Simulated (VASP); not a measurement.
# AlCo (WC type) (P-6m2) in VASP: further runs

Runs on AlCo (WC type). Level: PBE. Tasks: single point.

Everything below comes from runs of VASP 6.6.1. Logs are shortened: lines on timing, memory, paths and dates and some standing lists are left out, and cuts for length are marked.

## (1) The cell of the first run

It takes space group P-6m2 (No. 187, hexagonal). Conventional cell: a = 2.317 Å, b = 2.317 Å, c = 3.365 Å, α = 90.00°, β = 90.00°, γ = 120.00°. Co (site symmetry -6m2) has 6 Al at 2.15 Å and 6 Co at 2.32 Å within 2.8 Å. Within 2.8 Å of Al (site symmetry -6m2) lie 6 Co at 2.15 Å and 6 Al at 2.32 Å.

## (2) Single point, PBE (7.82 Å³/atom)

Contents of INCAR:

```
SYSTEM = AlCo
ALGO = Normal
EDIFF = 1E-7
ENCUT = 520
GGA = PE
ISIF = 2
ISMEAR = -1
LASPH = .TRUE.
LCHARG = .FALSE.
LREAL = .FALSE.
LWAVE = .FALSE.
NBANDS = 13
NELM = 60
PREC = Accurate
SIGMA = 0.1
```

Contents of KPOINTS:

```
k-points
0
G
  15 15 14
  0 0 0
```

Contents of POSCAR:

```
AlCo
1.0
    2.3170462717      0.0000000000      0.0000000000
   -1.1585231358      2.0066209331      0.0000000000
    0.0000000000      0.0000000000      3.3647963534
Co Al
1 1
Direct
    0.0000000000      0.0000000000      0.0000000000
    0.3333333333      0.6666666667      0.5000000000
```

Potentials or basis: VASP PAW PBE potentials, release 64 (Co, Al).

Started as:

```sh
cat potpaw_PBE.64/Co/POTCAR potpaw_PBE.64/Al/POTCAR > POTCAR
mpirun -np 1 vasp_std > vasp.out
```

OUTCAR:

```text
SYSTEM = AlCo
   EDIFF = 1E-7
   ENCUT = 520
   GGA = PE
   ISIF = 2
   ISMEAR = -1
   LASPH = .TRUE.
   LREAL = .FALSE.
   NELM = 60
   PREC = Accurate

 ion  position               nearest neighbor table
   1  0.000  0.000  0.000-   2 2.15   2 2.15   2 2.15   2 2.15   2 2.15   2 2.15   2 3.16   2 3.16
                             2 3.16   2 3.16   2 3.16   2 3.16
   2  0.333  0.667  0.500-   1 2.15   1 2.15   1 2.15   1 2.15   1 2.15   1 2.15   1 3.16   1 3.16
                             1 3.16   1 3.16   1 3.16   1 3.16

  LATTYP: Found a hexagonal cell.
 ALAT       =     2.3170462717
 C/A-ratio  =     1.4521921269

  Lattice vectors:

 A1 = (   2.3170462717,   0.0000000000,   0.0000000000)
 A2 = (  -1.1585231358,   2.0066209331,   0.0000000000)
 A3 = (   0.0000000000,   0.0000000000,   3.3647963534)

Analysis of symmetry for initial positions (statically):
=====================================================================
 Subroutine PRICEL returns:
 Original cell was already a primitive cell.

 Routine SETGRP: Setting up the symmetry group for a
 hexagonal supercell.

 Subroutine GETGRP returns: Found 12 space group operations
 (whereof 12 operations were pure point group operations)
 out of a pool of 24 trial point group operations.

The static configuration has the point symmetry D_3h.

Analysis of symmetry for dynamics (positions and initial velocities):
=====================================================================
 Subroutine PRICEL returns:
 Original cell was already a primitive cell.

 Routine SETGRP: Setting up the symmetry group for a
 hexagonal supercell.

 Subroutine GETGRP returns: Found 12 space group operations
 (whereof 12 operations were pure point group operations)
 out of a pool of 24 trial point group operations.

The dynamic configuration has the point symmetry D_3h.

 Subroutine INISYM returns: Found 12 space group operations
 (whereof 12 operations are pure point group operations),
 and found     1 'primitive' translations

----------------------------------------------------------------------------------------

                                     Primitive cell

  volume of cell :      15.6444

  direct lattice vectors                    reciprocal lattice vectors
     2.317046272  0.000000000  0.000000000     0.431583958  0.249175114  0.000000000
    -1.158523136  2.006620933  0.000000000     0.000000000  0.498350228  0.000000000
     0.000000000  0.000000000  3.364796353     0.000000000  0.000000000  0.297194806

  length of vectors
     2.317046272  2.317046272  3.364796353     0.498350228  0.498350228  0.297194806

  position of ions in fractional coordinates (direct lattice)
     0.000000000  0.000000000  0.000000000
     0.333333333  0.666666667  0.500000000
[... 91 lines left out ...]
   EFERMI =   0.00;   METHOD = LEGACY
   ISMEAR =    -1;   SIGMA  =   0.10  broadening in eV -4-tet -1-fermi 0-gaus
   EFERMI_NEDOS =   21; number of points for ismear=-14 and -15
   IALGO  =     38    algorithm
   IMIX   =      4    mixing-type and parameters
     AMIX     =   0.40;   BMIX     =  1.00
     AMIX_MAG =   1.60;   BMIX_MAG =  1.00
  volume/ion in A,a.u.               =       7.82        52.79
  Fermi-wavevector in a.u.,A,eV,Ry     =   1.498588  2.831921 30.555509  2.245767
  Thomas-Fermi vector in A             =   2.610328
   LORBIT       =      0    0 simple, 1 ext, 2 COOP (PROOUT), +10 PAW based schemes
   GGA     = PE    functional components
   LHFCALC =     F    Hartree Fock is set to
   AEXX    =    0.0000 exact exchange contribution
   IVDW    =     0    specifies the selected vdW correction
   LEPSILON=     F    determine dielectric tensor
   LRPA    =     F    only Hartree local field effects (RPA)
 non-spin polarized calculation
  energy-cutoff  :      520.00
  volume of cell :       15.64
 maximum number of plane-waves:       439
 NGX is ok and might be reduce to    18
   NGX =  9   NGY =  9   NGZ = 13

 number of electron      11.9999995 magnetization

 Free energy of the ion-electron system (eV)
  ---------------------------------------------------
  ext. energy  EPLUGINS =         0.00000000
  ---------------------------------------------------
  free energy    TOTEN  =        -8.04559834 eV

  energy without entropy =       -8.00887809  energy(sigma->0) =       -8.02723821

 E-fermi :  16.8677     XC(G=0): -14.3252

 val. band max:       16.8585319598   @ k =   0.3333   0.0667   0.3571
 cond. band min:      16.8679163919   @ k =   0.3333   0.0667   0.4286
 fundamental gap:      0.0093844321
 Fermi energy:        16.8677386201

 k-point     1 :       0.0000    0.0000    0.0000
  band No.  band energies     occupation
      1       2.7333      2.00000
      2      10.9948      2.00000
      3      14.3075      2.00000
      4      14.3075      2.00000
      5      14.7713      2.00000
      6      15.8998      1.99987
      7      15.8998      1.99987
      8      21.9869      0.00000
      9      33.5305      0.00000
     10      33.5305      0.00000
     11      37.5491      0.00000
     12      39.8857      0.00000
     13      39.8857      0.00000
[... 354 lines left out ...]
  band No.  band energies     occupation
      1      10.2187      2.00000
      2      11.9628      2.00000
      3      12.1824      2.00000
      4      12.2194      2.00000
      5      14.0485      2.00000
      6      17.2029      0.06767
      7      19.4998      0.00000
      8      22.1145      0.00000
      9      24.4538      0.00000
     10      28.4283      0.00000
     11      29.1732      0.00000
     12      32.7610      0.00000
     13      32.7846      0.00000

 [... further k-points ...]

------------------------ aborting loop because EDIFF is reached ----------------------------------------

  FORCE on cell =-STRESS in cart. coord.  units (eV):
  Direction    XX          YY          ZZ          XY          YZ          ZX
  --------------------------------------------------------------------------------------
  -------------------------------------------------------------------------------------
  Total       18.0376750     18.0376750     18.0665536      0.0000000      0.0000000      0.0000000
  in kB     1847.2782225   1847.2782227   1850.2357446      0.0000000      0.0000000      0.0000000
  external PRESSURE =    1848.2640633 kB  Pullay stress =       0.0000000 kB

 VOLUME and BASIS-vectors are now :
 -----------------------------------------------------------------------------
  energy-cutoff  :      520.00
  volume of cell :       15.64
      direct lattice vectors                 reciprocal lattice vectors
     2.317046272  0.000000000  0.000000000     0.431583958  0.249175114  0.000000000
    -1.158523136  2.006620933  0.000000000     0.000000000  0.498350228  0.000000000
     0.000000000  0.000000000  3.364796353     0.000000000  0.000000000  0.297194806

 POSITION                                       TOTAL-FORCE (eV/Angst)
 -----------------------------------------------------------------------------------
      0.00000      0.00000      0.00000        -0.000000      0.000000      0.000000
     -0.00000      1.33775      1.68240         0.000000     -0.000000      0.000000
 -----------------------------------------------------------------------------------
    total drift:                                0.000000     -0.000000      0.000000

  FREE ENERGIE OF THE ION-ELECTRON SYSTEM (eV)
  ---------------------------------------------------
  free  energy   TOTEN  =        -8.0455983390 eV

  energy  without entropy=       -8.0088780858  energy(sigma->0) =       -8.02723821
```

It took 32 s on 1 thread of Intel Xeon 6455B, shared host; peak memory 0.16 GiB.

What came out:

```
Free energy            : -8.0456 eV
Pressure               : 184.8 GPa
Band gap on the k mesh : zero (bands 6 and 7 overlap by 2.43 eV)
```

Levels at points of the mesh, in eV from the Fermi level:
| k point | band 2 | band 3 | band 4 | band 5 | band 6 | band 7 | band 8 | band 9 | band 10 | band 11 |
| --- | --- | --- | --- | --- | --- | --- | --- | --- | --- | --- |
| (0.00, 0.00, 0.00) | -5.87 | -2.56 | -2.56 | -2.10 | -0.97 | -0.97 | 5.12 | 16.66 | 16.66 | 20.68 |
| (0.00, 0.00, 0.50) | -9.60 | -3.42 | -2.56 | -2.56 | -1.11 | -1.11 | 11.33 | 17.99 | 17.99 | 19.90 |

Caveat: the cell stands under pressure; the run has no spin polarisation. Spin polarisation is off, so any magnetic state and its effect on volume and gap are missing.

## (3) Single point, PBE (7.82 Å³/atom)

Contents of INCAR:

```
PREC = Accurate
ENCUT = 520
EDIFF = 1E-7
ISMEAR = -1
SIGMA = 0.1
LREAL = False
LASPH = True
NELM = 100
ALGO = Normal
ISIF = 2
LWAVE = False
LCHARG = False
GGA = PE
NBANDS = 13
```

Contents of KPOINTS:

```
Automatic mesh
0
Gamma
  15 15 14
```

POSCAR is that of step 2.

Potentials or basis: VASP PAW PBE potentials, release 64 (Co, Al).

Started as:

```sh
cat potpaw_PBE.64/Co/POTCAR potpaw_PBE.64/Al/POTCAR > POTCAR
mpirun -np 1 vasp_std > vasp.out
```

Wall time 34 s (1 thread of Intel Xeon 6455B, shared host); peak memory 0.17 GiB.

Results (log left out):

- Free energy: -8.0456 eV
- Pressure: 184.8 GPa
- Band gap on the k mesh: zero (bands 6 and 7 overlap by 2.43 eV)

Stress tensor (GPa, compression positive):
```
184.73   0.00   0.00
  0.00 184.73   0.00
  0.00   0.00 185.02
```

Levels at points of the mesh, in eV from the Fermi level:
```csv
k point,band 2,band 3,band 4,band 5,band 6,band 7,band 8,band 9,band 10,band 11
"(0.00, 0.00, 0.00)",-5.87,-2.56,-2.56,-2.10,-0.97,-0.97,5.12,16.66,16.66,20.68
"(0.00, 0.00, 0.50)",-9.60,-3.42,-2.56,-2.56,-1.11,-1.11,11.33,17.99,17.99,19.90
```

Caveat: the cell stands under pressure; the run has no spin polarisation. Spin polarisation is off, so any magnetic state and its effect on volume and gap are missing.

## (4) Single point, PBE

This run uses another cell than the first one, of 8.80 Å³/atom.

Contents of INCAR:

```
ALGO = Normal
EDIFF = 1E-6
ENCUT = 520
GGA = PE
ISIF = 2
ISMEAR = -1
LASPH = T
LCHARG = F
LREAL = F
LWAVE = F
NBANDS = 13
NELM = 60
PREC = Accurate
SIGMA = 0.1
```

Contents of KPOINTS:

```
k-points
0
Gamma
  15 15 14
```

Contents of POSCAR:

```
AlCo
1.0
    2.4149002501      0.0000000000      0.0000000000
   -1.2074501250      2.0913649642      0.0000000000
    0.0000000000      0.0000000000      3.4848358648
Co Al
1 1
Direct
    0.0000000000      0.0000000000      0.0000000000
    0.3333333333      0.6666666667      0.5000000000
```

Started as:

```sh
cat potpaw_PBE.64/Co/POTCAR potpaw_PBE.64/Al/POTCAR > POTCAR
mpirun -np 1 vasp_std > vasp.out
```

Run time: 36 s. Hardware: 1 thread of Intel Xeon 6455B, shared host; peak memory 0.17 GiB.

Results (log left out):

* Free energy: -9.7772 eV
* Pressure: 105.6 GPa
* Band gap on the k mesh: zero (bands 6 and 7 overlap by 2.17 eV)

Stress tensor (GPa, compression positive):
```
105.67   0.00   0.00
  0.00 105.67   0.00
  0.00   0.00 105.49
```

Levels at points of the mesh, in eV from the Fermi level:
```csv
k point,band 4,band 5,band 6,band 7,band 8,band 9
"(0.00, 0.00, 0.00)",-2.14,-1.90,-0.81,-0.81,4.70,15.81
"(0.00, 0.00, 0.50)",-2.14,-2.14,-0.93,-0.93,11.12,17.08
```

Caveat: the cell stands under pressure; the run has no spin polarisation. Spin polarisation is off, so any magnetic state and its effect on volume and gap are missing.

## (5) Single point, PBE (8.80 Å³/atom)

This run uses another cell than the first one, of 8.80 Å³/atom.

Contents of INCAR:

```
SYSTEM = AlCo
ALGO = Normal ; EDIFF = 1E-7
ENCUT = 520 ; GGA = PE
ISIF = 2 ; ISMEAR = -1
LASPH = .TRUE. ; LCHARG = .FALSE.
LREAL = .FALSE. ; LWAVE = .FALSE.
NBANDS = 13 ; NELM = 80
PREC = Accurate ; SIGMA = 0.1
```

Contents of KPOINTS:

```
k-points
0
G
  15 15 14
  0 0 0
```

POSCAR is that of step 4.

Started as:

```sh
cat potpaw_PBE.64/Co/POTCAR potpaw_PBE.64/Al/POTCAR > POTCAR
mpirun -np 1 vasp_std > vasp.out
```

Run time: 49 s. Hardware: 1 thread of Intel Xeon 6455B, shared host; peak memory 0.17 GiB.

Results (log left out):

| Item | Value |
| --- | --- |
| Free energy | -9.7772 eV |
| Pressure | 105.6 GPa |
| Band gap on the k mesh | zero (bands 6 and 7 overlap by 2.17 eV) |

Stress tensor (GPa, compression positive):
```
105.61   0.00   0.00
  0.00 105.61   0.00
  0.00   0.00 105.43
```

Levels at points of the mesh, in eV from the Fermi level:
| k point | band 3 | band 4 | band 5 | band 6 | band 7 | band 8 | band 9 | band 10 |
| --- | --- | --- | --- | --- | --- | --- | --- | --- |
| (0.00, 0.00, 0.00) | -2.14 | -2.14 | -1.90 | -0.81 | -0.81 | 4.70 | 15.81 | 15.81 |
| (0.00, 0.00, 0.50) | -2.85 | -2.14 | -2.14 | -0.93 | -0.93 | 11.12 | 17.08 | 17.08 |

Caveat: the cell stands under pressure; the run has no spin polarisation.
